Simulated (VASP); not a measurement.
# In5Sb3As2 (Pm) in VASP: single point with PBE

Aim: the single point of In5Sb3As2 with PBE.

Everything below comes from runs of VASP 6.6.1. Logs are shortened: lines on timing, memory, paths and dates and some standing lists are left out, and cuts for length are marked.

### 1 The cell of the first run

The structure is monoclinic, space group Pm (No. 6). The conventional cell has a = 6.748 Å, b = 5.484 Å, c = 7.282 Å, α = 90.00°, β = 93.89°, γ = 90.00°. In (site symmetry m) has 4 In at 2.96 to 3.18 Å and 4 As at 3.34 to 3.35 Å within 3.9 Å. Within 3.9 Å of In (site symmetry m) lie 4 In at 2.96 to 3.40 Å and 4 Sb at 3.23 to 3.24 Å. In (site symmetry m) has 4 In at 2.97 to 3.36 Å and 2 As at 3.02 Å and 2 Sb at 3.19 Å within 3.9 Å. Within 3.9 Å of In (site symmetry m) lie 4 In at 2.98 to 3.35 Å and 2 As at 3.02 Å and 2 Sb at 3.19 Å. Within 3.9 Å of In (site symmetry m) lie 4 In at 2.97 to 3.40 Å and 4 Sb at 3.22 to 3.24 Å. Within 3.8 Å of Sb (site symmetry m) lie 2 As at 2.90 to 2.96 Å and 2 Sb at 3.15 to 3.42 Å and 4 In at 3.19 to 3.24 Å. Within 3.8 Å of Sb (site symmetry m) lie 2 As at 2.88 to 2.96 Å and 2 Sb at 3.15 to 3.42 Å and 4 In at 3.19 to 3.24 Å. Within 3.8 Å of Sb (site symmetry m) lie 2 As at 2.92 to 2.94 Å and 4 In at 3.22 to 3.23 Å and 2 Sb at 3.42 Å.

### 2 Single point, PBE

The input, INCAR:

```
SYSTEM = In5Sb3As2
ALGO = Normal
EDIFF = 1E-6
ENCUT = 520
GGA = PE
ISIF = 2
ISMEAR = 0
LASPH = .True.
LCHARG = .False.
LREAL = .False.
LWAVE = .False.
NBANDS = 56
NELM = 100
PREC = Accurate
SIGMA = 0.1
```

The input, KPOINTS:

```
k-points
0
Gamma
  4 4 4
  0 0 0
```

The input, POSCAR:

```
In5Sb3As2
1.0
    6.7471876707      0.0000000000     -0.1051737222
    0.0000000000      5.4842813506      0.0000000000
   -0.3812704957      0.0000000000      7.2720936983
In Sb As
5 3 2
Direct
   -0.0241746912      0.0000000000      0.0499802104
    0.3700934565      0.0000000000      0.2555797044
    0.7794453617      0.0000000000      0.4350774039
    0.1701495560      0.0000000000      0.6649403596
    0.5805559886      0.0000000000      0.8450591676
    0.2557263321      0.5000000000      0.4598013517
    0.6944764139      0.5000000000      0.6393338853
    0.4741809357      0.5000000000      0.0490625392
    0.8488630166      0.5000000000      0.2796902913
    0.1006836300      0.5000000000      0.8214750868
```

Potentials or basis: VASP PAW PBE potentials, release 64 (In_d, Sb, As).

Launch:

```bash
$ cat potpaw_PBE.64/In_d/POTCAR potpaw_PBE.64/Sb/POTCAR potpaw_PBE.64/As/POTCAR > POTCAR
$ mpirun -np 1 vasp_std > vasp.out
```

OUTCAR:

```text
SYSTEM = In5Sb3As2
   EDIFF = 1E-6
   ENCUT = 520
   GGA = PE
   ISIF = 2
   ISMEAR = 0
   LASPH = .True.
   LREAL = .False.
   NELM = 100
   PREC = Accurate

 ion  position               nearest neighbor table
   1  0.976  0.000  0.050-   2 2.96   5 2.97   4 3.18   3 3.18  10 3.34  10 3.34   9 3.35   9 3.35

   2  0.370  0.000  0.256-   1 2.96   3 2.97   8 3.23   8 3.23   6 3.24   6 3.24   4 3.35   5 3.40

   3  0.779  0.000  0.435-   2 2.97   9 3.02   9 3.02   4 3.03   1 3.18   7 3.19   7 3.19   5 3.36

   4  0.170  0.000  0.665-   5 2.98  10 3.02  10 3.02   3 3.03   1 3.18   6 3.19   6 3.19   2 3.35

   5  0.581  0.000  0.845-   1 2.97   4 2.98   8 3.22   8 3.22   7 3.24   7 3.24   3 3.36   2 3.40

   6  0.256  0.500  0.460-  10 2.90   9 2.96   7 3.15   4 3.19   4 3.19   2 3.24   2 3.24   8 3.42

   7  0.694  0.500  0.639-   9 2.88  10 2.96   6 3.15   3 3.19   3 3.19   5 3.24   5 3.24   8 3.42

   8  0.474  0.500  0.049-  10 2.92   9 2.94   5 3.22   5 3.22   2 3.23   2 3.23   7 3.42   6 3.42

   9  0.849  0.500  0.280-   7 2.88   8 2.94   6 2.96   3 3.02   3 3.02   1 3.35   1 3.35
  10  0.101  0.500  0.821-   6 2.90   8 2.92   7 2.96   4 3.02   4 3.02   1 3.34   1 3.34

  LATTYP: Found a simple monoclinic cell.
 ALAT       =     6.7480073337
 B/A-ratio  =     0.8127260507
 C/A-ratio  =     1.0791454935
 COS(beta)  =    -0.0679155055

  Lattice vectors:

 A1 = (   6.7471876707,   0.0000000000,  -0.1051737222)
 A2 = (   0.0000000000,   5.4842813506,   0.0000000000)
 A3 = (  -0.3812704957,   0.0000000000,   7.2720936983)

Analysis of symmetry for initial positions (statically):
=====================================================================
 Subroutine PRICEL returns:
 Original cell was already a primitive cell.

 Routine SETGRP: Setting up the symmetry group for a
 simple monoclinic supercell.

 Subroutine GETGRP returns: Found  2 space group operations
 (whereof  2 operations were pure point group operations)
 out of a pool of  4 trial point group operations.

The static configuration has the point symmetry C_1h.

Analysis of symmetry for dynamics (positions and initial velocities):
=====================================================================
 Subroutine PRICEL returns:
 Original cell was already a primitive cell.

 Routine SETGRP: Setting up the symmetry group for a
 simple monoclinic supercell.

 Subroutine GETGRP returns: Found  2 space group operations
 (whereof  2 operations were pure point group operations)
 out of a pool of  4 trial point group operations.

The dynamic configuration has the point symmetry C_1h.

 Subroutine INISYM returns: Found  2 space group operations
 (whereof  2 operations are pure point group operations),
 and found     1 'primitive' translations

----------------------------------------------------------------------------------------

                                     Primitive cell

  volume of cell :     268.8728

  direct lattice vectors                    reciprocal lattice vectors
     6.747187671  0.000000000 -0.105173722     0.148331123  0.000000000  0.007776891
     0.000000000  5.484281351  0.000000000     0.000000000  0.182339296  0.000000000
    -0.381270496  0.000000000  7.272093698     0.002145261  0.000000000  0.137624454

  length of vectors
     6.748007334  5.484281351  7.282081704     0.148534851  0.182339296  0.137641173

  position of ions in fractional coordinates (direct lattice)
     0.975825309  0.000000000  0.049980210
     0.370093457  0.000000000  0.255579704
     0.779445362  0.000000000  0.435077404
     0.170149556  0.000000000  0.664940360
     0.580555989  0.000000000  0.845059168
     0.255726332  0.500000000  0.459801352
     0.694476414  0.500000000  0.639333885
     0.474180936  0.500000000  0.049062539
     0.848863017  0.500000000  0.279690291
     0.100683630  0.500000000  0.821475087

  ion indices of the primitive-cell ions
   primitive index   ion index
                 1           1
                 2           2
                 3           3
                 4           4
                 5           5
                 6           6
                 7           7
                 8           8
                 9           9
                10          10

----------------------------------------------------------------------------------------

 KPOINTS: k-points

Automatic generation of k-mesh.
 Grid dimensions read from file:
 generate k-points for:    4    4    4

 Generating k-lattice:

  Cartesian coordinates                     Fractional coordinates (reciprocal lattice)
     0.037082781  0.000000000  0.001944223     0.250000000  0.000000000  0.000000000
     0.000000000  0.045584824  0.000000000     0.000000000  0.250000000  0.000000000
     0.000536315  0.000000000  0.034406113     0.000000000  0.000000000  0.250000000

  Length of vectors
     0.037133713  0.045584824  0.034410293

  Shift w.r.t. Gamma in fractional coordinates (k-lattice)
     0.000000000  0.000000000  0.000000000

 Subroutine IBZKPT returns following result:
 ===========================================

 Found     30 irreducible k-points:

 Following reciprocal coordinates:
            Coordinates               Weight
  0.000000  0.000000  0.000000      1.000000
  0.250000  0.000000 -0.000000      2.000000
  0.500000  0.000000 -0.000000      1.000000
  0.000000  0.250000  0.000000      2.000000
  0.250000  0.250000 -0.000000      4.000000
  0.500000  0.250000 -0.000000      2.000000
[... 16 lines left out ...]
  0.250000  0.000000  0.500000      2.000000
  0.500000  0.000000  0.500000      1.000000
 [... further k-points ...]
   k-points           NKPTS =     30   k-points in BZ     NKDIM =     30   number of bands    NBANDS=     56
   number of dos      NEDOS =    301   number of ions     NIONS =     10
   total plane-waves  NPLWV = 113400
   dimension x,y,z NGX =    50 NGY =   42 NGZ =   54
   dimension x,y,z NGXF=   100 NGYF=   84 NGZF=  108
   ions per type =               5   3   2
   NGX,Y,Z   is equivalent  to a cutoff of  12.32, 12.73, 12.33 a.u.
   NGXF,Y,Z  is equivalent  to a cutoff of  24.64, 25.46, 24.66 a.u.
 SYSTEM =  In5Sb3As2
   PREC   = accura    normal or accurate (medium, high low for compatibility)
   ISTART =      0    job   : 0-new  1-cont  2-samecut
   ICHARG =      2    charge: 1-file 2-atom 10-const
   ISPIN  =      1    spin polarized calculation?
   LNONCOLLINEAR =      F non collinear calculations
   LSORBIT =      F    spin-orbit coupling
   LASPH  =      T    aspherical Exc in radial PAW
   ENCUT  =  520.0 eV  38.22 Ry    6.18 a.u.  12.55 10.20 13.54*2*pi/ulx,y,z
   NELM   =    100;   NELMIN=  2; NELMDL= -5     # of ELM steps
   EDIFF  = 0.1E-05   stopping-criterion for ELM
   LREAL  =      F    real-space projection
   EDIFFG = 0.1E-04   stopping-criterion for IOM
   NSW    =      0    number of steps for IOM
   IBRION =     -1    ionic relax: 0-MD 1-quasi-New 2-CG
   NFREE  =      0    steps in history (QN), initial steepest desc. (CG)
   ISIF   =      2    stress and relaxation
   ISYM   =      2    0-nonsym 1-usesym 2-fastsym
   POTIM  = 0.5000    time-step for ionic-motion
   TEBEG  =    0.0;   TEEND  =   0.0 temperature during run
   PSTRESS=    0.0 pullay stress
   NELECT =      90.0000    total number of electrons
   NUPDOWN=      -1.0000    fix difference up-down
   EMIN   =  10.00;   EMAX   =-10.00  energy-range for DOS
   EFERMI =   0.00;   METHOD = LEGACY
   ISMEAR =     0;   SIGMA  =   0.10  broadening in eV -4-tet -1-fermi 0-gaus
   EFERMI_NEDOS =   21; number of points for ismear=-14 and -15
   IALGO  =     38    algorithm
   IMIX   =      4    mixing-type and parameters
     AMIX     =   0.40;   BMIX     =  1.00
     AMIX_MAG =   1.60;   BMIX_MAG =  1.00
  volume/ion in A,a.u.               =      26.89       181.44
  Fermi-wavevector in a.u.,A,eV,Ry     =   1.136685  2.148023 17.579438  1.292052
  Thomas-Fermi vector in A             =   2.273390
   LORBIT       =      0    0 simple, 1 ext, 2 COOP (PROOUT), +10 PAW based schemes
   GGA     = PE    functional components
   LHFCALC =     F    Hartree Fock is set to
   AEXX    =    0.0000 exact exchange contribution
   IVDW    =     0    specifies the selected vdW correction
   LEPSILON=     F    determine dielectric tensor
   LRPA    =     F    only Hartree local field effects (RPA)
 non-spin polarized calculation
 Gauss-broadening in eV      SIGMA  =   0.10
  energy-cutoff  :      520.00
  volume of cell :      268.87
 maximum number of plane-waves:      7268
   NGX = 25   NGY = 21   NGZ = 27

 number of electron      90.0000002 magnetization

 Free energy of the ion-electron system (eV)
  ---------------------------------------------------
  ext. energy  EPLUGINS =         0.00000000
  ---------------------------------------------------
  free energy    TOTEN  =       -33.83310046 eV

  energy without entropy =      -33.81495910  energy(sigma->0) =      -33.82402978

 E-fermi :   6.6770     XC(G=0):  -9.9061

 val. band max:        6.6547586715   @ k =  -0.2500   0.5000   0.2500
 cond. band min:       6.6956959695   @ k =   0.5000   0.5000   0.5000
 fundamental gap:      0.0409372980
 Fermi energy:         6.6769951881

 k-point     1 :       0.0000    0.0000    0.0000
  band No.  band energies     occupation
      1      -8.2360      2.00000
      2      -8.0145      2.00000
      3      -7.9431      2.00000
      4      -7.9292      2.00000
      5      -7.9229      2.00000
      6      -7.9045      2.00000
[... 48 lines left out ...]
     55       8.8106      0.00000
     56      10.7953      0.00000

 k-point     2 :       0.2500    0.0000   -0.0000
  band No.  band energies     occupation
      1      -8.1767      2.00000
      2      -8.0879      2.00000
      3      -8.0020      2.00000
      4      -7.9366      2.00000
      5      -7.9267      2.00000
      6      -7.9204      2.00000
[... 1291 lines left out ...]
  band No.  band energies     occupation
      1      -8.1106      2.00000
      2      -8.1062      2.00000
      3      -8.0120      2.00000
      4      -8.0019      2.00000
      5      -7.9315      2.00000
      6      -7.9093      2.00000
[... 48 lines left out ...]
     55       9.8840      0.00000
     56      10.0199      0.00000

 [... further k-points ...]

------------------------ aborting loop because EDIFF is reached ----------------------------------------

  FORCE on cell =-STRESS in cart. coord.  units (eV):
  Direction    XX          YY          ZZ          XY          YZ          ZX
  --------------------------------------------------------------------------------------
  -------------------------------------------------------------------------------------
  Total        0.0578855     -0.4484278      0.0668573      0.0000000      0.0000000      0.0787709
  in kB        0.3449322     -2.6721216      0.3983937      0.0000000      0.0000000      0.4693853
  external PRESSURE =      -0.6429319 kB  Pullay stress =       0.0000000 kB

 VOLUME and BASIS-vectors are now :
 -----------------------------------------------------------------------------
  energy-cutoff  :      520.00
  volume of cell :      268.87
      direct lattice vectors                 reciprocal lattice vectors
     6.747187671  0.000000000 -0.105173722     0.148331123  0.000000000  0.007776891
     0.000000000  5.484281351  0.000000000     0.000000000  0.182339296  0.000000000
    -0.381270496  0.000000000  7.272093698     0.002145261  0.000000000  0.137624454

 POSITION                                       TOTAL-FORCE (eV/Angst)
 -----------------------------------------------------------------------------------
      6.56502      0.00000      0.26083        -0.012975      0.000000      0.002787
      2.39965      0.00000      1.81968         0.012435      0.000000     -0.002526
      5.09318      0.00000      3.08195         0.014347      0.000000     -0.020692
      0.89451      0.00000      4.81761        -0.000914      0.000000      0.013919
      3.59492      0.00000      6.08429        -0.012450      0.000000     -0.001579
      1.55012      2.74214      3.31682        -0.019972      0.000000      0.025453
      4.44200      2.74214      4.57626         0.002239      0.000000     -0.008266
      3.18068      2.74214      0.30692         0.003209      0.000000      0.020694
      5.62080      2.74214      1.94466         0.013487      0.000000     -0.014099
      0.36613      2.74214      5.96325         0.000594      0.000000     -0.015691
 -----------------------------------------------------------------------------------
    total drift:                                0.000048      0.000000      0.000054

  FREE ENERGIE OF THE ION-ELECTRON SYSTEM (eV)
  ---------------------------------------------------
  free  energy   TOTEN  =       -33.8331004620 eV

  energy  without entropy=      -33.8149591041  energy(sigma->0) =      -33.82402978
```

It took 8.3 min on 1 thread of Intel Xeon 6975P-C, shared host; peak memory 0.56 GiB.

What came out:

```yaml
Free_energy: -33.8331 eV
Pressure: -0.1 GPa
Largest_force: 0.032 eV/Å
Band_gap_on_the_k_mesh: zero (bands 45 and 46 overlap by 1.27 eV)
```

Forces on the atoms (eV/Å):
```
In  -0.013  0.000  0.003
In   0.012  0.000 -0.003
In   0.014  0.000 -0.021
In  -0.001  0.000  0.014
In  -0.012  0.000 -0.002
Sb  -0.020  0.000  0.025
Sb   0.002  0.000 -0.008
Sb   0.003  0.000  0.021
As   0.013  0.000 -0.014
As   0.001  0.000 -0.016
```

Caveat: spin-orbit coupling is left out, which moves the levels of the heavy elements.

The gap in the log of VASP goes by the Fermi energy; the results here count the filled bands.